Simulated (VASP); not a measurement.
# ScTlP2 (P1) in VASP: single point with PBEsol

Aim: the single point of ScTlP2 with PBEsol.

All numbers are computed with VASP 6.6.1; they aren't measurements. Logs are shortened: lines on timing, memory, paths and dates and some standing lists are left out, and cuts for length are marked.

### 1 The cell of the first run

The typed cell holds 8 atoms: a = 4.090 Å, b = 4.090 Å, c = 13.029 Å, α = 89.99°, β = 90.00°, γ = 119.99°.

### 2 Single point, PBEsol

Input file INCAR:

```
ALGO     = Normal         # electronic algorithm
EDIFF    = 1E-6           # SCF threshold, eV
ENCUT    = 520            # plane-wave cutoff, eV
GGA      = PS             # functional
ISIF     = 2              # what is computed and relaxed
ISMEAR   = -1             # smearing method
LASPH    = T              # aspherical terms in the spheres
LCHARG   = F              # write CHGCAR
LREAL    = F              # projectors in reciprocal space
LWAVE    = F              # write WAVECAR
NBANDS   = 44             # bands
NELM     = 100            # most SCF steps
PREC     = Accurate       # precision mode
SIGMA    = 0.05           # smearing width, eV
```

Input file KPOINTS:

```
k-points
0
Gamma
  6 6 2
```

Input file POSCAR:

```
ScTlP2
1.0
    4.0898466778      0.0002273078     -0.0001502084
   -2.0447284909      3.5425664294      0.0004134354
   -0.0004292747      0.0012522862     13.0294593368
Sc Tl P
2 2 4
Direct
    0.3323418829      0.6707990919      0.2510387384
    0.6655616980      0.3370510465      0.7510319961
   -0.0010586160      0.0038691387      0.5010085683
   -0.0010532385      0.0038436243      0.0009939377
    0.3322161786      0.6703921583      0.8386319920
    0.6656898217      0.3374644756      0.1634610447
    0.6656575090      0.3373532267      0.3386385238
    0.3322397457      0.6704735936      0.6634553567
```

Potentials or basis: VASP PAW PBE potentials, release 64 (Sc_sv, Tl_d, P).

Launch:

```bash
cat potpaw_PBE.64/Sc_sv/POTCAR potpaw_PBE.64/Tl_d/POTCAR potpaw_PBE.64/P/POTCAR > POTCAR
mpirun -np 1 vasp_std > vasp.out
```

OUTCAR:

```text
EDIFF = 1E-6
   ENCUT = 520
   GGA = PS
   ISIF = 2
   ISMEAR = -1
   LASPH = T
   LREAL = F
   NELM = 100
   PREC = Accurate

 ion  position               nearest neighbor table
   1  0.332  0.671  0.251-   6 2.62   6 2.62   6 2.62   7 2.62   7 2.62   7 2.62
   2  0.666  0.337  0.751-   8 2.62   8 2.62   5 2.62   5 2.62   5 2.62   8 2.62
   3  0.999  0.004  0.501-   7 3.17   7 3.17   7 3.17   8 3.17   8 3.17   8 3.17
   4  0.999  0.004  0.001-   5 3.17   6 3.17   5 3.17   5 3.17   6 3.17   6 3.17
   5  0.332  0.670  0.839-   8 2.28   2 2.62   2 2.62   2 2.62   4 3.17   4 3.17   4 3.17
   6  0.666  0.337  0.163-   7 2.28   1 2.62   1 2.62   1 2.62   4 3.17   4 3.17   4 3.17
   7  0.666  0.337  0.339-   6 2.28   1 2.62   1 2.62   1 2.62   3 3.17   3 3.17   3 3.17
   8  0.332  0.670  0.663-   5 2.28   2 2.62   2 2.62   2 2.62   3 3.17   3 3.17   3 3.17

  LATTYP: Found a triclinic cell.
 ALAT       =     4.0903168189
 B/A-ratio  =     0.9998850622
 C/A-ratio  =     3.1854401458
 COS(alpha) =     0.0000696683
 COS(beta)  =     0.0002007876
 COS(gamma) =     0.4998467604

  Lattice vectors:

 A1 = (  -2.0447284909,   3.5425664294,   0.0004134354)
 A2 = (  -4.0898466778,  -0.0002273078,   0.0001502084)
 A3 = (  -0.0004292747,   0.0012522862,  13.0294593368)

Analysis of symmetry for initial positions (statically):
=====================================================================
 Subroutine PRICEL returns:
 Original cell was already a primitive cell.

 Routine SETGRP: Setting up the symmetry group for a
 triclinic supercell.

 Subroutine GETGRP returns: Found  1 space group operations
 (whereof  1 operations were pure point group operations)
 out of a pool of  2 trial point group operations.

The static configuration has the point symmetry C_1 .

Analysis of symmetry for dynamics (positions and initial velocities):
=====================================================================
 Subroutine PRICEL returns:
 Original cell was already a primitive cell.

 Routine SETGRP: Setting up the symmetry group for a
 triclinic supercell.

 Subroutine GETGRP returns: Found  1 space group operations
 (whereof  1 operations were pure point group operations)
 out of a pool of  2 trial point group operations.

The dynamic configuration has the point symmetry C_1 .

 Subroutine INISYM returns: Found  1 space group operations
 (whereof  1 operations are pure point group operations),
 and found     1 'primitive' translations

----------------------------------------------------------------------------------------

                                     Primitive cell

  volume of cell :     188.7841

  direct lattice vectors                    reciprocal lattice vectors
     4.089846678  0.000227308 -0.000150208     0.244500100  0.141122639 -0.000005508
    -2.044728491  3.542566429  0.000413435    -0.000015689  0.282272175 -0.000027130
    -0.000429275  0.001252286 13.029459337     0.000002819 -0.000007330  0.076749156

  length of vectors
     4.089846687  4.090316819 13.029459404     0.282304619  0.282272177  0.076749157

  position of ions in fractional coordinates (direct lattice)
     0.332341883  0.670799092  0.251038738
     0.665561698  0.337051047  0.751031996
     0.998941384  0.003869139  0.501008568
     0.998946762  0.003843624  0.000993938
     0.332216179  0.670392158  0.838631992
     0.665689822  0.337464476  0.163461045
     0.665657509  0.337353227  0.338638524
     0.332239746  0.670473594  0.663455357

  ion indices of the primitive-cell ions
   primitive index   ion index
                 1           1
                 2           2
                 3           3
                 4           4
                 5           5
                 6           6
                 7           7
                 8           8

----------------------------------------------------------------------------------------

 KPOINTS: k-points

Automatic generation of k-mesh.
 Grid dimensions read from file:
 generate k-points for:    6    6    2

 Generating k-lattice:

  Cartesian coordinates                     Fractional coordinates (reciprocal lattice)
     0.040750017  0.023520440 -0.000000918     0.166666667 -0.000000000 -0.000000000
    -0.000002615  0.047045362 -0.000004522    -0.000000000  0.166666667  0.000000000
     0.000001410 -0.000003665  0.038374578     0.000000000  0.000000000  0.500000000

  Length of vectors
     0.047050770  0.047045363  0.038374578

  Shift w.r.t. Gamma in fractional coordinates (k-lattice)
     0.000000000  0.000000000  0.000000000

 Subroutine IBZKPT returns following result:
 ===========================================

 Found     40 irreducible k-points:

 Following reciprocal coordinates:
            Coordinates               Weight
  0.000000  0.000000  0.000000      1.000000
  0.166667  0.000000  0.000000      2.000000
  0.333333  0.000000 -0.000000      2.000000
  0.500000  0.000000  0.000000      1.000000
 -0.000000  0.166667  0.000000      2.000000
  0.166667  0.166667  0.000000      2.000000
[... 16 lines left out ...]
  0.333333  0.000000  0.500000      2.000000
  0.500000  0.000000  0.500000      1.000000
 [... further k-points ...]
   k-points           NKPTS =     40   k-points in BZ     NKDIM =     40   number of bands    NBANDS=     44
   number of dos      NEDOS =    301   number of ions     NIONS =      8
   total plane-waves  NPLWV =  88200
   dimension x,y,z NGX =    30 NGY =   30 NGZ =   98
   dimension x,y,z NGXF=    60 NGYF=   60 NGZF=  196
   ions per type =               2   2   4
   NGX,Y,Z   is equivalent  to a cutoff of  12.19, 12.19, 12.50 a.u.
   NGXF,Y,Z  is equivalent  to a cutoff of  24.39, 24.39, 25.01 a.u.
 SYSTEM =  unknown system
   PREC   = accura    normal or accurate (medium, high low for compatibility)
   ISTART =      0    job   : 0-new  1-cont  2-samecut
   ICHARG =      2    charge: 1-file 2-atom 10-const
   ISPIN  =      1    spin polarized calculation?
   LNONCOLLINEAR =      F non collinear calculations
   LSORBIT =      F    spin-orbit coupling
   LASPH  =      T    aspherical Exc in radial PAW
   ENCUT  =  520.0 eV  38.22 Ry    6.18 a.u.   7.60  7.61 24.23*2*pi/ulx,y,z
   NELM   =    100;   NELMIN=  2; NELMDL= -5     # of ELM steps
   EDIFF  = 0.1E-05   stopping-criterion for ELM
   LREAL  =      F    real-space projection
   EDIFFG = 0.1E-04   stopping-criterion for IOM
   NSW    =      0    number of steps for IOM
   IBRION =     -1    ionic relax: 0-MD 1-quasi-New 2-CG
   NFREE  =      0    steps in history (QN), initial steepest desc. (CG)
   ISIF   =      2    stress and relaxation
   ISYM   =      2    0-nonsym 1-usesym 2-fastsym
   POTIM  = 0.5000    time-step for ionic-motion
   TEBEG  =    0.0;   TEEND  =   0.0 temperature during run
   PSTRESS=    0.0 pullay stress
   NELECT =      68.0000    total number of electrons
   NUPDOWN=      -1.0000    fix difference up-down
   EMIN   =  10.00;   EMAX   =-10.00  energy-range for DOS
   EFERMI =   0.00;   METHOD = LEGACY
   ISMEAR =    -1;   SIGMA  =   0.05  broadening in eV -4-tet -1-fermi 0-gaus
   EFERMI_NEDOS =   21; number of points for ismear=-14 and -15
   IALGO  =     38    algorithm
   IMIX   =      4    mixing-type and parameters
     AMIX     =   0.40;   BMIX     =  1.00
     AMIX_MAG =   1.60;   BMIX_MAG =  1.00
  volume/ion in A,a.u.               =      23.60       159.25
  Fermi-wavevector in a.u.,A,eV,Ry     =   1.164812  2.201176 18.460223  1.356788
  Thomas-Fermi vector in A             =   2.301346
   LORBIT       =      0    0 simple, 1 ext, 2 COOP (PROOUT), +10 PAW based schemes
   GGA     = PS    functional components
   LHFCALC =     F    Hartree Fock is set to
   AEXX    =    0.0000 exact exchange contribution
   IVDW    =     0    specifies the selected vdW correction
   LEPSILON=     F    determine dielectric tensor
   LRPA    =     F    only Hartree local field effects (RPA)
 non-spin polarized calculation
  energy-cutoff  :      520.00
  volume of cell :      188.78
 maximum number of plane-waves:      5121
   NGX = 15   NGY = 15   NGZ = 49

 number of electron      68.0000005 magnetization

 Free energy of the ion-electron system (eV)
  ---------------------------------------------------
  ext. energy  EPLUGINS =         0.00000000
  ---------------------------------------------------
  free energy    TOTEN  =       -45.82414106 eV

  energy without entropy =      -45.82214069  energy(sigma->0) =      -45.82314088

 E-fermi :   4.9263     XC(G=0):  -9.8289

 val. band max:        4.7396670791   @ k =   0.0000   0.0000   0.0000
 cond. band min:       5.1137909743   @ k =  -0.0000   0.5000   0.0000
 fundamental gap:      0.3741238952
 Fermi energy:         4.9263132518

 k-point     1 :       0.0000    0.0000    0.0000
  band No.  band energies     occupation
      1     -44.1071      2.00000
      2     -44.1068      2.00000
      3     -22.9020      2.00000
      4     -22.9019      2.00000
      5     -22.9016      2.00000
      6     -22.9015      2.00000
[... 36 lines left out ...]
     43       8.2565      0.00000
     44       8.7680      0.00000

 k-point     2 :       0.1667    0.0000    0.0000
  band No.  band energies     occupation
      1     -44.1065      2.00000
      2     -44.1061      2.00000
      3     -22.9158      2.00000
      4     -22.9154      2.00000
      5     -22.9049      2.00000
      6     -22.9045      2.00000
[... 36 lines left out ...]
     43       8.0987      0.00000
     44       8.3866      0.00000

 k-point     3 :       0.3333    0.0000   -0.0000
  band No.  band energies     occupation
      1     -44.1051      2.00000
      2     -44.1047      2.00000
      3     -22.9433      2.00000
      4     -22.9429      2.00000
      5     -22.9107      2.00000
      6     -22.9104      2.00000
[... 976 lines left out ...]
     43       7.9604      0.00000
     44       7.9605      0.00000

 k-point    24 :       0.5000    0.0000    0.5000
  band No.  band energies     occupation
      1     -44.1044      2.00000
      2     -44.1040      2.00000
      3     -22.9570      2.00000
      4     -22.9566      2.00000
      5     -22.9136      2.00000
      6     -22.9133      2.00000
[... 36 lines left out ...]
     43       7.6425      0.00000
     44       7.6429      0.00000

 [... further k-points ...]

------------------------ aborting loop because EDIFF is reached ----------------------------------------

  FORCE on cell =-STRESS in cart. coord.  units (eV):
  Direction    XX          YY          ZZ          XY          YZ          ZX
  --------------------------------------------------------------------------------------
  -------------------------------------------------------------------------------------
  Total        0.1458640      0.1392375     -0.0352570     -0.0016873     -0.0057285      0.0023702
  in kB        1.2379222      1.1816844     -0.2992200     -0.0143196     -0.0486171      0.0201151
  external PRESSURE =       0.7067955 kB  Pullay stress =       0.0000000 kB

 VOLUME and BASIS-vectors are now :
 -----------------------------------------------------------------------------
  energy-cutoff  :      520.00
  volume of cell :      188.78
      direct lattice vectors                 reciprocal lattice vectors
     4.089846678  0.000227308 -0.000150208     0.244500100  0.141122639 -0.000005508
    -2.044728491  3.542566429  0.000413435    -0.000015689  0.282272175 -0.000027130
    -0.000429275  0.001252286 13.029459337     0.000002819 -0.000007330  0.076749156

 POSITION                                       TOTAL-FORCE (eV/Angst)
 -----------------------------------------------------------------------------------
     -0.01248      2.37674      3.27113         0.000361     -0.000577     -0.000006
      2.03255      1.19512      9.78558        -0.000080      0.000041      0.000197
      4.07739      0.01456      6.52772         0.000001      0.000093     -0.000070
      4.07768      0.01384      0.01280        -0.000095      0.000243      0.000665
     -0.01242      2.37603     10.92715         0.000168      0.000059     -0.004310
      2.03248      1.19585      2.12985        -0.000171     -0.000249      0.003926
      2.03250      1.19567      4.41232        -0.000088      0.000037     -0.004397
     -0.01241      2.37610      8.64469        -0.000096      0.000354      0.003996
 -----------------------------------------------------------------------------------
    total drift:                                0.000079     -0.000096     -0.000535

  FREE ENERGIE OF THE ION-ELECTRON SYSTEM (eV)
  ---------------------------------------------------
  free  energy   TOTEN  =       -45.8241410619 eV

  energy  without entropy=      -45.8221406914  energy(sigma->0) =      -45.82314088
```

Run time: 5.9 min. Hardware: 1 thread of AMD EPYC 7R43 (Zen 3), shared host; peak memory 0.43 GiB.

What came out:

```
Free energy            : -45.8241 eV
Pressure               : 0.1 GPa
Largest force          : 0.004 eV/Å
Band gap on the k mesh : 0.37 eV (least direct gap 0.62 eV)
```

Forces in eV/Å, atoms in the order of the input:
```
Sc   0.000 -0.001  0.000
Sc   0.000  0.000  0.000
Tl   0.000  0.000  0.000
Tl   0.000  0.000  0.001
P    0.000  0.000 -0.004
P    0.000  0.000  0.004
P    0.000  0.000 -0.004
P    0.000  0.000  0.004
```

Caveat: the PAW data sets were made with another functional, which shifts forces and pressure a little; spin-orbit coupling is left out, which moves the levels of the heavy elements.
